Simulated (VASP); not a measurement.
# TaIn2 (Fd-3m) in VASP: single point with PBE

Aim: the single point of TaIn2 with PBE.

Program: VASP 6.6.1. These are calculated values, not measurements. Logs are shortened: lines on timing, memory, paths and dates and some standing lists are left out, and cuts for length are marked.

### 1 The cell of the first run

Symmetry: Fd-3m, No. 227, cubic system. The conventional cell has a = 8.070 Å, b = 8.070 Å, c = 8.070 Å, α = 90.00°, β = 90.00°, γ = 90.00°. Ta (site symmetry -43m) has 12 In at 3.35 Å and 4 Ta at 3.49 Å within 4.4 Å. Within 3.8 Å of In (site symmetry -3m) lie 6 In at 2.85 Å and 6 Ta at 3.35 Å.

### 2 Single point, PBE

INCAR reads:

```
SYSTEM = TaIn2
  PREC = Accurate
  ENCUT = 500
  EDIFF = 1E-6
  ISMEAR = 0
  SIGMA = 0.1
  LREAL = .False.
  LASPH = .True.
  NELM = 120
  ALGO = Normal
  ISIF = 2
  LWAVE = .False.
  LCHARG = .False.
  GGA = PE
  NBANDS = 46
  GGA_COMPAT = .False.
```

KPOINTS reads:

```
Automatic mesh
0
Gamma
  4 4 4
  0 0 0
```

POSCAR reads:

```
TaIn2
1.0
    0.0000000000      4.0348152661      4.0348152661
    4.0348152661      0.0000000000      4.0348152661
    4.0348152661      4.0348152661      0.0000000000
Ta In
2 4
Direct
    0.0000000000      0.0000000000      0.0000000000
    0.2500000000      0.2500000000      0.2500000000
    0.6250000000      0.6250000000      0.6250000000
    0.1250000000      0.6250000000      0.6250000000
    0.6250000000      0.6250000000      0.1250000000
    0.6250000000      0.1250000000      0.6250000000
```

Potentials or basis: VASP PAW PBE potentials, release 64 (Ta_pv, In_d).

The run is started by

```console
cat potpaw_PBE.64/Ta_pv/POTCAR potpaw_PBE.64/In_d/POTCAR > POTCAR
mpirun -np 1 vasp_std > vasp.out
```

OUTCAR:

```text
SYSTEM = TaIn2
   PREC = Accurate
   ENCUT = 500
   EDIFF = 1E-6
   ISMEAR = 0
   LREAL = .False.
   LASPH = .True.
   NELM = 120
   ISIF = 2
   GGA = PE

 ion  position               nearest neighbor table
   1  0.000  0.000  0.000-   3 3.35   3 3.35   3 3.35   4 3.35   5 3.35   6 3.35   6 3.35   4 3.35
                             6 3.35   5 3.35   4 3.35   5 3.35   2 3.49   2 3.49   2 3.49   2 3.49
   2  0.250  0.250  0.250-   4 3.35   5 3.35   6 3.35   3 3.35   3 3.35   3 3.35   4 3.35   4 3.35
                             5 3.35   6 3.35   5 3.35   6 3.35   1 3.49   1 3.49   1 3.49   1 3.49
   3  0.625  0.625  0.625-   4 2.85   5 2.85   6 2.85   5 2.85   6 2.85   4 2.85   1 3.35   2 3.35
                             1 3.35   2 3.35   1 3.35   2 3.35
   4  0.125  0.625  0.625-   3 2.85   5 2.85   6 2.85   3 2.85   5 2.85   6 2.85   1 3.35   2 3.35
                             2 3.35   1 3.35   2 3.35   1 3.35
   5  0.625  0.625  0.125-   3 2.85   3 2.85   4 2.85   6 2.85   6 2.85   4 2.85   1 3.35   2 3.35
                             1 3.35   2 3.35   1 3.35   2 3.35
   6  0.625  0.125  0.625-   3 2.85   5 2.85   3 2.85   4 2.85   5 2.85   4 2.85   1 3.35   2 3.35
                             1 3.35   2 3.35   1 3.35   2 3.35

  LATTYP: Found a face centered cubic cell.
 ALAT       =     8.0696305322

  Lattice vectors:

 A1 = (   0.0000000000,   4.0348152661,   4.0348152661)
 A2 = (   4.0348152661,   0.0000000000,   4.0348152661)
 A3 = (   4.0348152661,   4.0348152661,   0.0000000000)

Analysis of symmetry for initial positions (statically):
=====================================================================
 Subroutine PRICEL returns:
 Original cell was already a primitive cell.

 Routine SETGRP: Setting up the symmetry group for a
 face centered cubic supercell.

 Subroutine GETGRP returns: Found 48 space group operations
 (whereof 24 operations were pure point group operations)
 out of a pool of 48 trial point group operations.

The static configuration has the point symmetry T_d .
 The point group associated with its full space group is O_h .

Analysis of symmetry for dynamics (positions and initial velocities):
=====================================================================
 Subroutine PRICEL returns:
 Original cell was already a primitive cell.

 Routine SETGRP: Setting up the symmetry group for a
 face centered cubic supercell.

 Subroutine GETGRP returns: Found 48 space group operations
 (whereof 24 operations were pure point group operations)
 out of a pool of 48 trial point group operations.

The dynamic configuration has the point symmetry T_d .
 The point group associated with its full space group is O_h .

 Subroutine INISYM returns: Found 48 space group operations
 (whereof 24 operations are pure point group operations),
 and found     1 'primitive' translations

----------------------------------------------------------------------------------------

                                     Primitive cell

  volume of cell :     131.3714

  direct lattice vectors                    reciprocal lattice vectors
     0.000000000  4.034815266  4.034815266    -0.123921411  0.123921411  0.123921411
     4.034815266  0.000000000  4.034815266     0.123921411 -0.123921411  0.123921411
     4.034815266  4.034815266  0.000000000     0.123921411  0.123921411 -0.123921411

  length of vectors
     5.706090471  5.706090471  5.706090471     0.214638180  0.214638180  0.214638180

  position of ions in fractional coordinates (direct lattice)
     0.000000000  0.000000000  0.000000000
     0.250000000  0.250000000  0.250000000
     0.625000000  0.625000000  0.625000000
     0.125000000  0.625000000  0.625000000
     0.625000000  0.625000000  0.125000000
     0.625000000  0.125000000  0.625000000

  ion indices of the primitive-cell ions
   primitive index   ion index
                 1           1
                 2           2
                 3           3
                 4           4
                 5           5
                 6           6

----------------------------------------------------------------------------------------

 KPOINTS: Automatic mesh

Automatic generation of k-mesh.
 Grid dimensions read from file:
 generate k-points for:    4    4    4

 Generating k-lattice:

  Cartesian coordinates                     Fractional coordinates (reciprocal lattice)
    -0.030980353  0.030980353  0.030980353     0.250000000  0.000000000  0.000000000
     0.030980353 -0.030980353  0.030980353     0.000000000  0.250000000  0.000000000
     0.030980353  0.030980353 -0.030980353     0.000000000  0.000000000  0.250000000

  Length of vectors
     0.053659545  0.053659545  0.053659545

  Shift w.r.t. Gamma in fractional coordinates (k-lattice)
     0.000000000  0.000000000  0.000000000

 Subroutine IBZKPT returns following result:
 ===========================================

 Found      8 irreducible k-points:

 Following reciprocal coordinates:
            Coordinates               Weight
  0.000000  0.000000  0.000000      1.000000
  0.250000  0.000000  0.000000      8.000000
  0.500000  0.000000  0.000000      4.000000
  0.250000  0.250000  0.000000      6.000000
  0.500000  0.250000  0.000000     24.000000
 -0.250000  0.250000  0.000000     12.000000
  0.500000  0.500000  0.000000      3.000000
 -0.250000  0.500000  0.250000      6.000000
   k-points           NKPTS =      8   k-points in BZ     NKDIM =      8   number of bands    NBANDS=     46
   number of dos      NEDOS =    301   number of ions     NIONS =      6
   total plane-waves  NPLWV =  74088
   dimension x,y,z NGX =    42 NGY =   42 NGZ =   42
   dimension x,y,z NGXF=    84 NGYF=   84 NGZF=   84
   ions per type =               2   4
   NGX,Y,Z   is equivalent  to a cutoff of  12.24, 12.24, 12.24 a.u.
   NGXF,Y,Z  is equivalent  to a cutoff of  24.47, 24.47, 24.47 a.u.
 SYSTEM =  TaIn2
   PREC   = accura    normal or accurate (medium, high low for compatibility)
   ISTART =      0    job   : 0-new  1-cont  2-samecut
   ICHARG =      2    charge: 1-file 2-atom 10-const
   ISPIN  =      1    spin polarized calculation?
   LNONCOLLINEAR =      F non collinear calculations
   LSORBIT =      F    spin-orbit coupling
   LASPH  =      T    aspherical Exc in radial PAW
   ENCUT  =  500.0 eV  36.75 Ry    6.06 a.u.  10.40 10.40 10.40*2*pi/ulx,y,z
   NELM   =    120;   NELMIN=  2; NELMDL= -5     # of ELM steps
   EDIFF  = 0.1E-05   stopping-criterion for ELM
   LREAL  =      F    real-space projection
   EDIFFG = 0.1E-04   stopping-criterion for IOM
   NSW    =      0    number of steps for IOM
   IBRION =     -1    ionic relax: 0-MD 1-quasi-New 2-CG
   NFREE  =      0    steps in history (QN), initial steepest desc. (CG)
   ISIF   =      2    stress and relaxation
   ISYM   =      2    0-nonsym 1-usesym 2-fastsym
   POTIM  = 0.5000    time-step for ionic-motion
   TEBEG  =    0.0;   TEEND  =   0.0 temperature during run
   PSTRESS=    0.0 pullay stress
   NELECT =      74.0000    total number of electrons
   NUPDOWN=      -1.0000    fix difference up-down
   EMIN   =  10.00;   EMAX   =-10.00  energy-range for DOS
   EFERMI =   0.00;   METHOD = LEGACY
   ISMEAR =     0;   SIGMA  =   0.10  broadening in eV -4-tet -1-fermi 0-gaus
   EFERMI_NEDOS =   21; number of points for ismear=-14 and -15
   IALGO  =     38    algorithm
   IMIX   =      4    mixing-type and parameters
     AMIX     =   0.40;   BMIX     =  1.00
     AMIX_MAG =   1.60;   BMIX_MAG =  1.00
  volume/ion in A,a.u.               =      21.90       147.76
  Fermi-wavevector in a.u.,A,eV,Ry     =   1.352026  2.554959 24.871105  1.827975
  Thomas-Fermi vector in A             =   2.479399
   LORBIT       =      0    0 simple, 1 ext, 2 COOP (PROOUT), +10 PAW based schemes
   GGA     = PE    functional components
   LHFCALC =     F    Hartree Fock is set to
   AEXX    =    0.0000 exact exchange contribution
   IVDW    =     0    specifies the selected vdW correction
   LEPSILON=     F    determine dielectric tensor
   LRPA    =     F    only Hartree local field effects (RPA)
 non-spin polarized calculation
 Gauss-broadening in eV      SIGMA  =   0.10
  energy-cutoff  :      500.00
  volume of cell :      131.37
 maximum number of plane-waves:      3383
 NGX is ok and might be reduce to    42

 number of electron      73.9999988 magnetization

 Free energy of the ion-electron system (eV)
  ---------------------------------------------------
  ext. energy  EPLUGINS =         0.00000000
  ---------------------------------------------------
  free energy    TOTEN  =       -29.38268417 eV

  energy without entropy =      -29.32815438  energy(sigma->0) =      -29.35541927

 E-fermi :   8.4385     XC(G=0): -11.3270

 val. band max:        8.4080136222   @ k =   0.5000   0.2500   0.0000
 cond. band min:       8.4560209643   @ k =  -0.2500   0.2500   0.0000
 fundamental gap:      0.0480073421
 Fermi energy:         8.4384806619

 k-point     1 :       0.0000    0.0000    0.0000
  band No.  band energies     occupation
      1     -27.0605      2.00000
      2     -27.0605      2.00000
      3     -27.0605      2.00000
      4     -27.0074      2.00000
      5     -27.0074      2.00000
      6     -27.0074      2.00000
[... 38 lines left out ...]
     45      11.3745      0.00000
     46      11.4550      0.00000

 k-point     2 :       0.2500    0.0000    0.0000
  band No.  band energies     occupation
      1     -27.0629      2.00000
      2     -27.0629      2.00000
      3     -27.0588      2.00000
      4     -27.0094      2.00000
      5     -27.0050      2.00000
      6     -27.0050      2.00000
[... 38 lines left out ...]
     45      10.2167      0.00000
     46      11.8251      0.00000

 k-point     3 :       0.5000    0.0000    0.0000
  band No.  band energies     occupation
      1     -27.0651      2.00000
      2     -27.0651      2.00000
      3     -27.0572      2.00000
      4     -27.0113      2.00000
      5     -27.0028      2.00000
      6     -27.0028      2.00000
[... 234 lines left out ...]
     45      11.8046      0.00000
     46      11.8047      0.00000

 k-point     8 :      -0.2500    0.5000    0.2500
  band No.  band energies     occupation
      1     -27.0701      2.00000
      2     -27.0701      2.00000
      3     -27.0341      2.00000
      4     -27.0341      2.00000
      5     -26.9980      2.00000
      6     -26.9980      2.00000
[... 38 lines left out ...]
     45      12.1074      0.00000
     46      12.1075      0.00000

------------------------ aborting loop because EDIFF is reached ----------------------------------------

  FORCE on cell =-STRESS in cart. coord.  units (eV):
  Direction    XX          YY          ZZ          XY          YZ          ZX
  --------------------------------------------------------------------------------------
  -------------------------------------------------------------------------------------
  Total       -2.2506352     -2.2506352     -2.2506352     -0.0000000      0.0000000     -0.0000000
  in kB      -27.4482542    -27.4482542    -27.4482542     -0.0000000      0.0000000     -0.0000000
  external PRESSURE =     -27.4482542 kB  Pullay stress =       0.0000000 kB

 VOLUME and BASIS-vectors are now :
 -----------------------------------------------------------------------------
  energy-cutoff  :      500.00
  volume of cell :      131.37
      direct lattice vectors                 reciprocal lattice vectors
     0.000000000  4.034815266  4.034815266    -0.123921411  0.123921411  0.123921411
     4.034815266  0.000000000  4.034815266     0.123921411 -0.123921411  0.123921411
     4.034815266  4.034815266  0.000000000     0.123921411  0.123921411 -0.123921411

 POSITION                                       TOTAL-FORCE (eV/Angst)
 -----------------------------------------------------------------------------------
      0.00000      0.00000      0.00000        -0.000000     -0.000000     -0.000000
      2.01741      2.01741      2.01741         0.000000      0.000000      0.000000
      5.04352      5.04352      5.04352         0.000000      0.000000     -0.000000
      5.04352      3.02611      3.02611         0.000000      0.000000     -0.000000
      3.02611      3.02611      5.04352         0.000000      0.000000     -0.000000
      3.02611      5.04352      3.02611         0.000000      0.000000     -0.000000
 -----------------------------------------------------------------------------------
    total drift:                                0.000000      0.000000      0.000000

  FREE ENERGIE OF THE ION-ELECTRON SYSTEM (eV)
  ---------------------------------------------------
  free  energy   TOTEN  =       -29.3826841678 eV

  energy  without entropy=      -29.3281543768  energy(sigma->0) =      -29.35541927
```

Run time: 59 s. Hardware: 1 thread of Intel Xeon 8481C, shared host; peak memory 0.26 GiB.

Results:

```
Free energy            : -29.3827 eV
Pressure               : -2.7 GPa
Band gap on the k mesh : zero (bands 37 and 38 overlap by 0.67 eV)
```

Levels at points of the mesh, in eV from the Fermi level:
```
           k point  band 33  band 34  band 35  band 36  band 37  band 38  band 39  band 40  band 41  band 42
(0.00, 0.00, 0.00)    -3.40    -3.40    -3.02    -3.02    -0.98     0.67     0.67     0.67     1.20     1.20
(0.50, 0.00, 0.00)    -2.73    -1.85    -1.58    -1.58     0.47     0.47     0.76     1.34     1.34     1.37
(0.50, 0.50, 0.00)    -1.05    -1.05    -0.98    -0.98    -0.04    -0.04     0.18     0.18     1.34     1.34
```

Caveat: spin-orbit coupling is left out, which moves the levels of the heavy elements.

The gap in the log of VASP goes by the Fermi energy; the results here count the filled bands.